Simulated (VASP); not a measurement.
# TePtSe: single point with PBE+D3(BJ)

The system is TePtSe, a slab with vacuum.

```xyz
3
Lattice="3.7123 0.0000 0.0000 -1.8561 3.2149 0.0000 0.0000 0.0000 23.6262" Properties=species:S:1:pos:R:3 pbc="T T T"
Pt    0.0000    0.0000    6.1124
Se    0.0000    2.1433    7.5631
Te    0.0000    2.1433    4.5000
```

```
Program                : VASP 6.6.1
Task                   : single point
Functional             : PBE
Dispersion             : D3(BJ)
Potentials or basis    : VASP PAW PBE potentials, release 64 (Pt, Se, Te)
Cutoff                 : 400 eV
k mesh                 : 9 × 9 × 1
Occupations            : gaussian, width 0.1 eV
Spin                   : no spin polarisation
Dipole correction      : yes
Further INCAR settings : ALGO = Normal; EDIFF = 1e-06; NBANDS = 18; NELMDL = -8
```

```json
{"Largest force": "0.062 eV/Å", "Band gap on the k mesh": "zero (bands 11 and 12 overlap by 0.63 eV)", "Dispersion energy per atom": "-0.334 eV"}
```

Forces on the atoms (eV/Å):
```
Pt   0.000  0.000  0.038
Se   0.000  0.000 -0.062
Te   0.000  0.000  0.024
```

Levels at points of the mesh, in eV from the Fermi level:
```csv
k point,band 9,band 10,band 11,band 12,band 13,band 14
"(0.00, 0.00, 0.00)",-1.45,0.56,0.56,1.35,1.35,2.72
```

Wall time 67 s on 1 thread of Intel Xeon 8481C, on a shared host, peak memory 0.3 GiB.

Caveat: spin-orbit coupling is left out, which moves the levels of the heavy elements.
